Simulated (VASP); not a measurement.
# B15As16H (a cell with a defect) in VASP: settings compared

The runs below take B15As16H (a cell with a defect) through single point, with PBE, LDA.

Program: VASP 6.6.1. These are calculated values, not measurements. Logs are shortened: lines on timing, memory, paths and dates and some standing lists are left out, and cuts for length are marked.

## 1. The cell of the first run

The cell holds a defect, 32 atoms: a = 8.330 Å, b = 8.330 Å, c = 8.330 Å, α = 109.47°, β = 109.47°, γ = 109.47°.

## 2. Single point, PBE

File INCAR:

```
SYSTEM = B15As16H
  PREC = Accurate
  ENCUT = 420
  EDIFF = 1E-6
  ISMEAR = 0
  SIGMA = 0.01
  LREAL = Auto
  LASPH = .TRUE.
  NELM = 120
  ALGO = Normal
  ISIF = 2
  LWAVE = .FALSE.
  LCHARG = .TRUE.
  GGA = PE
  LELF = .TRUE.
  LVHAR = .TRUE.
  NBANDS = 85
  GGA_COMPAT = .FALSE.
```

File KPOINTS:

```
Automatic mesh
0
Gamma
  1 1 1
  0.25 0.25 0.25
```

File POSCAR:

```
B15As16H
1.0
   -4.8093418000      4.8093418000     -4.8093418000
    4.8093418000      4.8093418000      4.8093418000
    4.8093418000     -4.8093418000     -4.8093418000
B As H
15 16 1
Direct
    0.0024128651      0.0015389975      0.7508550075
   -0.0048382377      0.2490444853      0.4983304957
    0.0011593558      0.5018553695      0.2517662174
    0.0042318963      0.7526416167      0.0022516800
    0.2489570137     -0.0044718439      0.4981518782
    0.2480598042      0.2486246099      0.2438115608
    0.2546237842      0.5033584867      0.0047762236
    0.2513663878      0.7510040078      0.7521281965
    0.5016030632      0.0027044705      0.2507436736
    0.5027221952      0.2518679953     -0.0008133031
    0.5028379566      0.7562900494      0.5044490797
    0.7524058052      0.0044318675      0.0015524069
    0.7564044554      0.2547124275      0.7524545514
    0.7496610965      0.5028866210      0.5013383088
    0.7527083595      0.7533517792      0.2538532391
    0.0001439119      0.0007466334     -0.0022441234
    0.0053071867      0.2518373972      0.7522839004
    0.0021336410      0.5026552951      0.5025989119
    0.0010985671      0.7493011604      0.2502271112
    0.2527138892      0.0024715886      0.7515056458
    0.2280549143      0.2283784284      0.4772233163
    0.2518929032      0.5033001768      0.2547450192
    0.2538325560      0.7529166609      0.0024978187
    0.5030303469      0.0054553193      0.5013098483
    0.5020680034      0.2531992027      0.2516930763
    0.5056440764      0.5066537706      0.0102789538
    0.5055259731      0.7594671501      0.7548569379
    0.7489094457      0.0011223148      0.2502406362
    0.7532463901      0.2540419760      0.0018506072
    0.7599920242      0.5047082570      0.7563153606
    0.7522410107      0.7534137137      0.5036570311
    0.4083936734      0.4085645923      0.6551926209
```

Potentials or basis: VASP PAW PBE potentials, release 64 (B, As, H).

Command:

```
> cat potpaw_PBE.64/B/POTCAR potpaw_PBE.64/As/POTCAR potpaw_PBE.64/H/POTCAR > POTCAR
> mpirun -np 1 vasp_std > vasp.out
```

OUTCAR:

```text
SYSTEM = B15As16H
   PREC = Accurate
   ENCUT = 420
   EDIFF = 1E-6
   ISMEAR = 0
   LREAL = Auto
   LASPH = .TRUE.
   NELM = 120
   ISIF = 2
   GGA = PE

 ion  position               nearest neighbor table
   1  0.002  0.002  0.751-  16 2.07  31 2.07  17 2.07  20 2.08
   2  0.995  0.249  0.498-  28 2.06  21 2.06  17 2.08  18 2.08
   3  0.001  0.502  0.252-  19 2.07  29 2.07  22 2.08  18 2.08
   4  0.004  0.753  0.002-  30 2.05  23 2.08  19 2.08  16 2.09
   5  0.249  0.996  0.498-  19 2.06  21 2.06  24 2.08  20 2.08
   6  0.248  0.249  0.244-  16 2.06  21 2.06  22 2.08  25 2.08
[... 17 lines left out ...]
  24  0.503  0.005  0.501-   9 2.08   5 2.08  11 2.08  13 2.09
  25  0.502  0.253  0.252-  14 2.07   6 2.08   9 2.08  10 2.10
  26  0.506  0.507  0.010-  15 2.05   7 2.07  10 2.08
  27  0.506  0.759  0.755-  12 2.05  11 2.07   8 2.09
  28  0.749  0.001  0.250-   2 2.06   9 2.07  15 2.08  12 2.09
  29  0.753  0.254  0.002-   3 2.07  10 2.07  12 2.08  13 2.09
  30  0.760  0.505  0.756-   4 2.05  13 2.06  14 2.09
  31  0.752  0.753  0.504-   1 2.07  14 2.07  15 2.08  11 2.09
  32  0.408  0.409  0.655-  21 1.50

  LATTYP: Found a body centered cubic cell.
 ALAT       =     9.6186836000

  Lattice vectors:

 A1 = (  -4.8093418000,   4.8093418000,  -4.8093418000)
 A2 = (   4.8093418000,   4.8093418000,   4.8093418000)
 A3 = (   4.8093418000,  -4.8093418000,  -4.8093418000)

Analysis of symmetry for initial positions (statically):
=====================================================================
 Subroutine PRICEL returns:
 Original cell was already a primitive cell.

 Routine SETGRP: Setting up the symmetry group for a
 body centered cubic supercell.

 Subroutine GETGRP returns: Found  1 space group operations
 (whereof  1 operations were pure point group operations)
 out of a pool of 48 trial point group operations.

The static configuration has the point symmetry C_1 .

Analysis of symmetry for dynamics (positions and initial velocities):
=====================================================================
 Subroutine PRICEL returns:
 Original cell was already a primitive cell.

 Routine SETGRP: Setting up the symmetry group for a
 body centered cubic supercell.

 Subroutine GETGRP returns: Found  1 space group operations
 (whereof  1 operations were pure point group operations)
 out of a pool of 48 trial point group operations.

The dynamic configuration has the point symmetry C_1 .

[... 139 lines left out ...]
   NFREE  =      0    steps in history (QN), initial steepest desc. (CG)
   ISIF   =      2    stress and relaxation
   ISYM   =      2    0-nonsym 1-usesym 2-fastsym
   POTIM  = 0.5000    time-step for ionic-motion
   TEBEG  =    0.0;   TEEND  =   0.0 temperature during run
   PSTRESS=    0.0 pullay stress
   NELECT =     126.0000    total number of electrons
   NUPDOWN=      -1.0000    fix difference up-down
   EMIN   =  10.00;   EMAX   =-10.00  energy-range for DOS
   EFERMI =   0.00;   METHOD = LEGACY
   ISMEAR =     0;   SIGMA  =   0.01  broadening in eV -4-tet -1-fermi 0-gaus
   EFERMI_NEDOS =   21; number of points for ismear=-14 and -15
   IALGO  =     38    algorithm
   IMIX   =      4    mixing-type and parameters
     AMIX     =   0.40;   BMIX     =  1.00
     AMIX_MAG =   1.60;   BMIX_MAG =  1.00
  volume/ion in A,a.u.               =      13.90        93.83
  Fermi-wavevector in a.u.,A,eV,Ry     =   1.075044  2.031538 15.724505  1.155719
  Thomas-Fermi vector in A             =   2.210889
   LORBIT       =      0    0 simple, 1 ext, 2 COOP (PROOUT), +10 PAW based schemes
   GGA     = PE    functional components
   LHFCALC =     F    Hartree Fock is set to
   AEXX    =    0.0000 exact exchange contribution
   IVDW    =     0    specifies the selected vdW correction
   LEPSILON=     F    determine dielectric tensor
   LRPA    =     F    only Hartree local field effects (RPA)
 non-spin polarized calculation
 Gauss-broadening in eV      SIGMA  =   0.01
  energy-cutoff  :      420.00
  volume of cell :      444.96
 maximum number of plane-waves:      8676
 NGX is ok and might be reduce to    56

 number of electron     125.9999999 magnetization

 Free energy of the ion-electron system (eV)
  ---------------------------------------------------
  ext. energy  EPLUGINS =         0.00000000
  ---------------------------------------------------
  free energy    TOTEN  =      -174.53335322 eV

  energy without entropy =     -174.52998328  energy(sigma->0) =     -174.53166825

 E-fermi :   5.9186     XC(G=0): -10.4167

 val. band max:        5.9076170747   @ k =   0.2500   0.2500   0.2500
 cond. band min:       5.9296032060   @ k =   0.2500   0.2500   0.2500
 fundamental gap:      0.0219861313
 Fermi energy:         5.9186101404

 k-point     1 :       0.2500    0.2500    0.2500
  band No.  band energies     occupation
      1      -8.6116      2.00000
      2      -8.5048      2.00000
      3      -8.4816      2.00000
      4      -8.2009      2.00000
      5      -6.5251      2.00000
      6      -6.3422      2.00000
[... 67 lines left out ...]
     74       8.4157      0.00000
     75       8.4229      0.00000
 [bands above 75 left out]

------------------------ aborting loop because EDIFF is reached ----------------------------------------

  FORCE on cell =-STRESS in cart. coord.  units (eV):
  Direction    XX          YY          ZZ          XY          YZ          ZX
  --------------------------------------------------------------------------------------
  -------------------------------------------------------------------------------------
  Total        5.9535316      5.1256988      6.1407350      2.6054159     -2.4055570     -1.8456907
  in kB       21.4372131     18.4563892     22.1112869      9.3814663     -8.6618231     -6.6458813
  external PRESSURE =      20.6682964 kB  Pullay stress =       0.0000000 kB

 VOLUME and BASIS-vectors are now :
 -----------------------------------------------------------------------------
  energy-cutoff  :      420.00
  volume of cell :      444.96
      direct lattice vectors                 reciprocal lattice vectors
    -4.809341800  4.809341800 -4.809341800     0.000000000  0.103964330 -0.103964330
     4.809341800  4.809341800  4.809341800     0.103964330  0.103964330  0.000000000
     4.809341800 -4.809341800 -4.809341800     0.103964330  0.000000000 -0.103964330

 POSITION                                       TOTAL-FORCE (eV/Angst)
 -----------------------------------------------------------------------------------
      3.60692     -3.59211     -3.61532        -0.003411      0.001075     -0.000721
     -1.19169      3.58717     -5.98497         0.006740      0.000608      0.002182
      3.61885      1.20834      1.19719         0.002808     -0.001969     -0.010401
      3.61019      3.62923      3.58853         0.002255      0.012244     -0.001548
      5.98630      3.58937      1.19473         0.002626      0.001612     -0.013678
      1.17529      1.21615     -1.16986         0.001079      0.011497     -0.001251
[... 24 lines left out ...]
      2.42790      4.81895     -2.41662         0.006687      0.000156      0.011469
      3.15187      0.77799     -3.15022         0.058712      0.058185     -0.055198
 -----------------------------------------------------------------------------------
    total drift:                               -0.027237     -0.019016      0.013538

  FREE ENERGIE OF THE ION-ELECTRON SYSTEM (eV)
  ---------------------------------------------------
  free  energy   TOTEN  =      -174.5333532152 eV

  energy  without entropy=     -174.5299832837  energy(sigma->0) =     -174.53166825
```

OSZICAR:

```text
N       E                     dE             d eps       ncg     rms          rms(c)
DAV:   1     0.392326570235E+03    0.39233E+03   -0.46056E+04   170   0.108E+03
DAV:   2    -0.145897354960E+03   -0.53822E+03   -0.51060E+03   212   0.197E+02
DAV:   3    -0.183552543804E+03   -0.37655E+02   -0.37052E+02   212   0.500E+01
[... 14 lines left out ...]
DAV:  18    -0.174533351630E+03    0.28521E-03   -0.24054E-03   204   0.284E-02    0.400E-02
DAV:  19    -0.174533379258E+03   -0.27628E-04   -0.44451E-04   196   0.167E-02    0.801E-02
DAV:  20    -0.174533364312E+03    0.14946E-04   -0.69081E-04   204   0.141E-02    0.527E-02
DAV:  21    -0.174533353539E+03    0.10773E-04   -0.23143E-04   156   0.819E-03    0.218E-02
DAV:  22    -0.174533353215E+03    0.32338E-06   -0.15851E-06   108   0.319E-03
   1 F= -.17453335E+03 E0= -.17453167E+03  d E =-.336993E-02
```

Run time: 1.9 min. Hardware: 1 thread of Intel Xeon 8259CL, shared host; peak memory 0.41 GiB.

Results:

| Item | Value |
| --- | --- |
| Free energy | -174.5334 eV |
| Pressure | 2.1 GPa |
| Largest force | 0.099 eV/Å |

Forces in eV/Å, atoms in the order of the input:
```
B   -0.003  0.001 -0.001
B    0.007  0.001  0.002
B    0.003 -0.002 -0.010
B    0.002  0.012 -0.002
B    0.003  0.002 -0.014
B    0.001  0.011 -0.001
B    0.001 -0.007  0.020
B   -0.005  0.024 -0.007
B   -0.001  0.002  0.005
B    0.026 -0.002 -0.006
B   -0.040 -0.006 -0.003
B    0.005 -0.005 -0.015
B   -0.007 -0.027 -0.005
B   -0.005  0.007 -0.042
B    0.004  0.002 -0.014
As  -0.009 -0.005 -0.003
As   0.009  0.003 -0.003
As  -0.008  0.000  0.020
As  -0.003 -0.010 -0.001
As   0.001 -0.008  0.012
As  -0.033 -0.039  0.033
As   0.002  0.009  0.004
As   0.006 -0.011 -0.005
As   0.010  0.007 -0.010
As  -0.010 -0.010  0.003
As  -0.031  0.027  0.023
As   0.002 -0.036 -0.014
As   0.003  0.000  0.014
As  -0.014  0.012  0.005
As   0.021 -0.011  0.058
As   0.007  0.000  0.011
H    0.059  0.058 -0.055
```

Caveat: the k points lie up to 0.92 Å⁻¹ apart, too coarse for converged energies, forces and pressures.

[end of part 1 of 2]
